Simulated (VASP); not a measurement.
Input of a VASP 6.6.1 run:

Contents of INCAR:

```
SYSTEM = LaAl3N2
PREC = Accurate ; ENCUT = 600
EDIFF = 1E-6 ; ISMEAR = 0
SIGMA = 0.2 ; LREAL = .False.
LASPH = .True. ; NELM = 200
ALGO = Normal ; ISIF = 2
LWAVE = .False. ; LCHARG = .False.
GGA = PE ; NBANDS = 24
GGA_COMPAT = .False. ; LMAXMIX = 6
```

Contents of KPOINTS:

```
regular mesh
0
Gamma
  5 5 2
  0 0 0
```

POSCAR

```
LaAl3N2
1.0
    3.5264263506      0.0000000000      0.0000000000
    0.0000000000      3.5264263506      0.0000000000
    0.0000000000      0.0000000000      9.7918061811
La Al N
1 3 2
Direct
    0.5000000000      0.5000000000      0.0000000000
    0.5000000000      0.5000000000      0.3554240108
    0.5000000000      0.5000000000      0.6445759892
    0.0000000000      0.0000000000      0.5000000000
    0.0000000000      0.0000000000      0.9328689919
    0.0000000000      0.0000000000      0.0671310081
```

Potentials or basis: VASP PAW PBE potentials, release 64 (La, Al, N).

Launch:

```sh
$ cat potpaw_PBE.64/La/POTCAR potpaw_PBE.64/Al/POTCAR potpaw_PBE.64/N/POTCAR > POTCAR
$ mpirun -np 1 vasp_std > vasp.out
```

(1) What does it give for the largest force?

(2) Estimate the band gap on the k mesh.

Results:

(1) 0.154 eV/Å.

(2) zero (bands 15 and 16 overlap by 0.87 eV).

Caveat: spin-orbit coupling is left out, which moves the levels of the heavy elements.

Timing: the PBE single point behind this (6 atoms in its input) took 1.7 min of wall time on one MPI rank of Intel Xeon 8481C. The host was shared with other jobs, which can slow a run.
